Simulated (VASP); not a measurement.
# Li (Im-3m) in VASP: single point with PBE

Aim: the single point of Li with PBE.

Everything below comes from runs of VASP 6.6.1. Logs are shortened: lines on timing, memory, paths and dates and some standing lists are left out, and cuts for length are marked.

**1. The cell of the first run**

Symmetry: Im-3m, No. 229, cubic system. Conventional cell: a = 3.529 Å, b = 3.529 Å, c = 3.529 Å, α = 90.00°, β = 90.00°, γ = 90.00°. Within 4.0 Å of Li (site symmetry m-3m) lie 14 Li at 3.06 to 3.53 Å.

**2. Single point, PBE, non-collinear spin, zero start, spin-orbit coupling**

File INCAR:

```
PREC = Accurate
ENCUT = 750
EDIFF = 1E-6
ISMEAR = -1
SIGMA = 0.0147
LREAL = F
LASPH = T
NELM = 200
ALGO = Normal
ISIF = 2
LWAVE = F
LCHARG = T
LNONCOLLINEAR = T
MAGMOM = 0 0 0
LORBIT = 11
LSORBIT = T
GGA_COMPAT = F
LORBMOM = T
GGA = PE
LVHAR = T
NBANDS = 14
```

File KPOINTS:

```
regular mesh
0
Gamma
  13 13 13
```

File POSCAR:

```
Li
1.0
   -1.7646136600      1.7646136600      1.7646136600
    1.7646136600     -1.7646136600      1.7646136600
    1.7646136600      1.7646136600     -1.7646136600
Li
1
Direct
    0.0000000000      0.0000000000      0.0000000000
```

Potentials or basis: VASP PAW PBE potentials, release 64 (Li_sv).

The run is started by

```console
cat potpaw_PBE.64/Li_sv/POTCAR > POTCAR
mpirun -np 1 vasp_ncl > vasp.out
```

OUTCAR:

```text
PREC = Accurate
   ENCUT = 750
   EDIFF = 1E-6
   ISMEAR = -1
   LREAL = F
   LASPH = T
   NELM = 200
   ISIF = 2
   LNONCOLLINEAR = T
   LORBIT = 11
   LSORBIT = T
   GGA = PE

 ion  position               nearest neighbor table
   1  0.000  0.000  0.000-

  LATTYP: Found a body centered cubic cell.
 ALAT       =     3.5292273200

  Lattice vectors:

 A1 = (  -1.7646136600,   1.7646136600,   1.7646136600)
 A2 = (   1.7646136600,  -1.7646136600,   1.7646136600)
 A3 = (   1.7646136600,   1.7646136600,  -1.7646136600)

Analysis of symmetry for initial positions (statically):
=====================================================================
 Subroutine PRICEL returns:
 Original cell was already a primitive cell.

 Routine SETGRP: Setting up the symmetry group for a
 body centered cubic supercell.

 Subroutine GETGRP returns: Found 48 space group operations
 (whereof 48 operations were pure point group operations)
 out of a pool of 48 trial point group operations.

The static configuration has the point symmetry O_h .

Analysis of symmetry for dynamics (positions and initial velocities):
=====================================================================
 Subroutine PRICEL returns:
 Original cell was already a primitive cell.

 Routine SETGRP: Setting up the symmetry group for a
 body centered cubic supercell.

 Subroutine GETGRP returns: Found 48 space group operations
 (whereof 48 operations were pure point group operations)
 out of a pool of 48 trial point group operations.

The dynamic configuration has the point symmetry O_h .

Analysis of structural, dynamic, and magnetic symmetry:
=====================================================================
 Subroutine PRICEL returns:
 Original cell was already a primitive cell.

 Routine SETGRP: Setting up the symmetry group for a
 body centered cubic supercell.

 Subroutine GETGRP returns: Found 48 space group operations
 (whereof 48 operations were pure point group operations)
 out of a pool of 48 trial point group operations.

The overall configuration has the point symmetry O_h .

 Subroutine INISYM returns: Found 48 space group operations
 (whereof 48 operations are pure point group operations),
 and found     1 'primitive' translations

----------------------------------------------------------------------------------------

                                     Primitive cell

  volume of cell :      21.9790

  direct lattice vectors                    reciprocal lattice vectors
    -1.764613660  1.764613660  1.764613660     0.000000000  0.283348141  0.283348141
     1.764613660 -1.764613660  1.764613660     0.283348141  0.000000000  0.283348141
     1.764613660  1.764613660 -1.764613660     0.283348141  0.283348141  0.000000000

  length of vectors
     3.056400515  3.056400515  3.056400515     0.400714784  0.400714784  0.400714784

  position of ions in fractional coordinates (direct lattice)
     0.000000000  0.000000000  0.000000000

  ion indices of the primitive-cell ions
   primitive index   ion index
                 1           1

----------------------------------------------------------------------------------------

 KPOINTS: regular mesh

Automatic generation of k-mesh.
 Grid dimensions read from file:
 generate k-points for:   13   13   13

 Generating k-lattice:

  Cartesian coordinates                     Fractional coordinates (reciprocal lattice)
     0.000000000  0.021796011  0.021796011     0.076923077  0.000000000  0.000000000
     0.021796011  0.000000000  0.021796011     0.000000000  0.076923077  0.000000000
     0.021796011  0.021796011  0.000000000     0.000000000  0.000000000  0.076923077

  Length of vectors
     0.030824214  0.030824214  0.030824214

  Shift w.r.t. Gamma in fractional coordinates (k-lattice)
     0.000000000  0.000000000  0.000000000

 Subroutine IBZKPT returns following result:
 ===========================================

 Found     84 irreducible k-points:

 Following reciprocal coordinates:
            Coordinates               Weight
  0.000000  0.000000  0.000000      1.000000
  0.076923  0.000000  0.000000     12.000000
  0.153846  0.000000  0.000000     12.000000
  0.230769  0.000000  0.000000     12.000000
  0.307692  0.000000  0.000000     12.000000
  0.384615  0.000000  0.000000     12.000000
[... 16 lines left out ...]
  0.153846  0.076923  0.076923     24.000000
  0.230769  0.076923  0.076923     24.000000
 [... further k-points ...]
   k-points           NKPTS =     84   k-points in BZ     NKDIM =     84   number of bands    NBANDS=     14
   number of dos      NEDOS =    301   number of ions     NIONS =      1
   total plane-waves  NPLWV =  21952
   dimension x,y,z NGX =    28 NGY =   28 NGZ =   28
   dimension x,y,z NGXF=    56 NGYF=   56 NGZF=   56
   ions per type =               1
   NGX,Y,Z   is equivalent  to a cutoff of  15.23, 15.23, 15.23 a.u.
   NGXF,Y,Z  is equivalent  to a cutoff of  30.46, 30.46, 30.46 a.u.
 SYSTEM =  unknown system
   PREC   = accura    normal or accurate (medium, high low for compatibility)
   ISTART =      0    job   : 0-new  1-cont  2-samecut
   ICHARG =      2    charge: 1-file 2-atom 10-const
   ISPIN  =      1    spin polarized calculation?
   LNONCOLLINEAR =      T non collinear calculations
   LSORBIT =      T    spin-orbit coupling
   LASPH  =      T    aspherical Exc in radial PAW
   ENCUT  =  750.0 eV  55.12 Ry    7.42 a.u.   6.82  6.82  6.82*2*pi/ulx,y,z
   NELM   =    200;   NELMIN=  2; NELMDL= -5     # of ELM steps
   EDIFF  = 0.1E-05   stopping-criterion for ELM
   LREAL  =      F    real-space projection
   EDIFFG = 0.1E-04   stopping-criterion for IOM
   NSW    =      0    number of steps for IOM
   IBRION =     -1    ionic relax: 0-MD 1-quasi-New 2-CG
   NFREE  =      0    steps in history (QN), initial steepest desc. (CG)
   ISIF   =      2    stress and relaxation
   ISYM   =      2    0-nonsym 1-usesym 2-fastsym
   POTIM  = 0.5000    time-step for ionic-motion
   TEBEG  =    0.0;   TEEND  =   0.0 temperature during run
   PSTRESS=    0.0 pullay stress
   NELECT =       3.0000    total number of electrons
   NUPDOWN=      -1.0000    fix difference up-down
   EMIN   =  10.00;   EMAX   =-10.00  energy-range for DOS
   EFERMI =   0.00;   METHOD = LEGACY
   ISMEAR =    -1;   SIGMA  =   0.01  broadening in eV -4-tet -1-fermi 0-gaus
   EFERMI_NEDOS =   21; number of points for ismear=-14 and -15
   IALGO  =     38    algorithm
   IMIX   =      4    mixing-type and parameters
     AMIX     =   0.40;   BMIX     =  1.00
     AMIX_MAG =   1.60;   BMIX_MAG =  1.00
  volume/ion in A,a.u.               =      21.98       148.32
  Fermi-wavevector in a.u.,A,eV,Ry     =   0.842906  1.592861  9.666802  0.710490
  Thomas-Fermi vector in A             =   1.957688
   LORBIT       =     11    0 simple, 1 ext, 2 COOP (PROOUT), +10 PAW based schemes
   GGA     = PE    functional components
   LHFCALC =     F    Hartree Fock is set to
   AEXX    =    0.0000 exact exchange contribution
   IVDW    =     0    specifies the selected vdW correction
   LEPSILON=     F    determine dielectric tensor
   LRPA    =     F    only Hartree local field effects (RPA)
  energy-cutoff  :      750.00
  volume of cell :       21.98
 maximum number of plane-waves:      2110
   NGX = 13   NGY = 13   NGZ = 13

 number of electron       3.0000000 magnetization       0.0000000      0.0000000      0.0000000

 number of electron       2.9999997 magnetization      -0.0000000      0.0000000      0.0000000

 number of electron       2.9999997 magnetization       0.0000000     -0.0000000     -0.0000000

 Free energy of the ion-electron system (eV)
  ---------------------------------------------------
  ext. energy  EPLUGINS =         0.00000000
  ---------------------------------------------------
  free energy    TOTEN  =        -1.90000927 eV

  energy without entropy =       -1.89968515  energy(sigma->0) =       -1.89984721

 E-fermi :   0.4561     XC(G=0):  -6.8502

 val. band max:        0.4275232717   @ k =  -0.3846   0.4615   0.0769
 cond. band min:       0.4919697450   @ k =   0.4615   0.0000   0.0000
 fundamental gap:      0.0644464733
 Fermi energy:         0.4560899131

 k-point     1 :       0.0000    0.0000    0.0000
  band No.  band energies     occupation
      1     -46.2564      1.00000
      2     -46.2564      1.00000
      3      -3.0570      1.00000
      4      -3.0570      1.00000
      5      14.1864      0.00000
      6      14.1864      0.00000
      7      14.1881      0.00000
      8      14.1881      0.00000
      9      14.1881      0.00000
     10      14.1881      0.00000
     11      18.7960      0.00000
     12      18.7960      0.00000
     13      18.7960      0.00000
     14      18.7960      0.00000

 k-point     2 :       0.0769    0.0000    0.0000
  band No.  band energies     occupation
      1     -46.2556      1.00000
      2     -46.2556      1.00000
      3      -2.9472      1.00000
      4      -2.9472      1.00000
      5      13.4714      0.00000
      6      13.4714      0.00000
      7      13.6829      0.00000
      8      13.6829      0.00000
      9      14.0080      0.00000
     10      14.0080      0.00000
     11      17.4055      0.00000
     12      17.4055      0.00000
     13      17.6082      0.00000
     14      17.6082      0.00000
[... 343 lines left out ...]
      1     -46.2492      1.00000
      2     -46.2492      1.00000
      3      -1.8583      1.00000
      4      -1.8583      1.00000
      5       9.2912      0.00000
      6       9.2912      0.00000
      7      10.6592      0.00000
      8      10.6592      0.00000
      9      10.8983      0.00000
     10      10.8983      0.00000
     11      16.9821      0.00000
     12      16.9821      0.00000
     13      17.1593      0.00000
     14      17.1594      0.00000

 k-point    24 :       0.2308    0.0769    0.0769
  band No.  band energies     occupation
      1     -46.2463      1.00000
      2     -46.2463      1.00000
      3      -1.1016      1.00000
      4      -1.1016      1.00000
      5       7.0741      0.00000
      6       7.0741      0.00000
      7       9.8992      0.00000
      8       9.8992      0.00000
      9      10.2823      0.00000
     10      10.2823      0.00000
     11      16.7959      0.00000
     12      16.7959      0.00000
     13      17.3490      0.00000
     14      17.3490      0.00000

 [... further k-points ...]

------------------------ aborting loop because EDIFF is reached ----------------------------------------

  FORCE on cell =-STRESS in cart. coord.  units (eV):
  Direction    XX          YY          ZZ          XY          YZ          ZX
  --------------------------------------------------------------------------------------
  -------------------------------------------------------------------------------------
  Total       -0.1537286     -0.1537286     -0.1537286      0.0000000     -0.0000000     -0.0000000
  in kB      -11.2061484    -11.2061484    -11.2061484      0.0000000     -0.0000000     -0.0000000
  external PRESSURE =     -11.2061484 kB  Pullay stress =       0.0000000 kB

 VOLUME and BASIS-vectors are now :
 -----------------------------------------------------------------------------
  energy-cutoff  :      750.00
  volume of cell :       21.98
      direct lattice vectors                 reciprocal lattice vectors
    -1.764613660  1.764613660  1.764613660     0.000000000  0.283348141  0.283348141
     1.764613660 -1.764613660  1.764613660     0.283348141  0.000000000  0.283348141
     1.764613660  1.764613660 -1.764613660     0.283348141  0.283348141  0.000000000

 POSITION                                       TOTAL-FORCE (eV/Angst)
 -----------------------------------------------------------------------------------
      0.00000      0.00000      0.00000         0.000000     -0.000000      0.000000
 -----------------------------------------------------------------------------------
    total drift:                               -0.000000     -0.000000     -0.000000

  FREE ENERGIE OF THE ION-ELECTRON SYSTEM (eV)
  ---------------------------------------------------
  free  energy   TOTEN  =        -1.9000092665 eV

  energy  without entropy=       -1.8996851510  energy(sigma->0) =       -1.89984721

 orbital moment (x)

 # of ion     p       tot
 --------------------------------
  1        -0.000  -0.000
 --------------------------------
           -0.000  -0.000

 orbital moment (y)

 # of ion     p       tot
 --------------------------------
  1        -0.000  -0.000
 --------------------------------
           -0.000  -0.000

 orbital moment (z)

 # of ion     p       tot
 --------------------------------
  1        -0.000  -0.000
 --------------------------------
           -0.000  -0.000

 Spin-Orbit-Coupling matrix elements

 Ion:    1  E_soc:     -0.0000000
 l=   1
     0.0000000    -0.0000000    -0.0000000
    -0.0000000     0.0000000    -0.0000000
    -0.0000000    -0.0000000     0.0000000
 l=   2
     0.0000000     0.0000000     0.0000000     0.0000000     0.0000000
     0.0000000     0.0000000     0.0000000     0.0000000     0.0000000
     0.0000000     0.0000000     0.0000000     0.0000000     0.0000000
     0.0000000     0.0000000     0.0000000     0.0000000     0.0000000
     0.0000000     0.0000000     0.0000000     0.0000000     0.0000000
 l=   3
     0.0000000     0.0000000     0.0000000     0.0000000     0.0000000     0.0000000     0.0000000
     0.0000000     0.0000000     0.0000000     0.0000000     0.0000000     0.0000000     0.0000000
     0.0000000     0.0000000     0.0000000     0.0000000     0.0000000     0.0000000     0.0000000
     0.0000000     0.0000000     0.0000000     0.0000000     0.0000000     0.0000000     0.0000000
     0.0000000     0.0000000     0.0000000     0.0000000     0.0000000     0.0000000     0.0000000
     0.0000000     0.0000000     0.0000000     0.0000000     0.0000000     0.0000000     0.0000000
     0.0000000     0.0000000     0.0000000     0.0000000     0.0000000     0.0000000     0.0000000

 total charge

# of ion       s       p       d       tot
------------------------------------------
    1        2.031   0.037   0.000   2.068

 magnetization (x)

# of ion       s       p       d       tot
------------------------------------------
    1        0.000  -0.000   0.000   0.000

 magnetization (y)

# of ion       s       p       d       tot
------------------------------------------
    1       -0.000   0.000   0.000  -0.000

 magnetization (z)

# of ion       s       p       d       tot
------------------------------------------
    1       -0.000   0.000   0.000  -0.000
```

Run time: 65 s. Hardware: 1 thread of Intel Xeon 8481C, shared host; peak memory 0.25 GiB.

What came out:

```yaml
Free_energy: -1.9000 eV
Pressure: -1.1 GPa
Net_moment: 0.00 μB per cell
Valence_electrons_inside_the_program's_atomic_spheres: Li 2.07
```

Moments on the atoms (μB; x, y, z):
```
Li  0.00 0.00 0.00
```
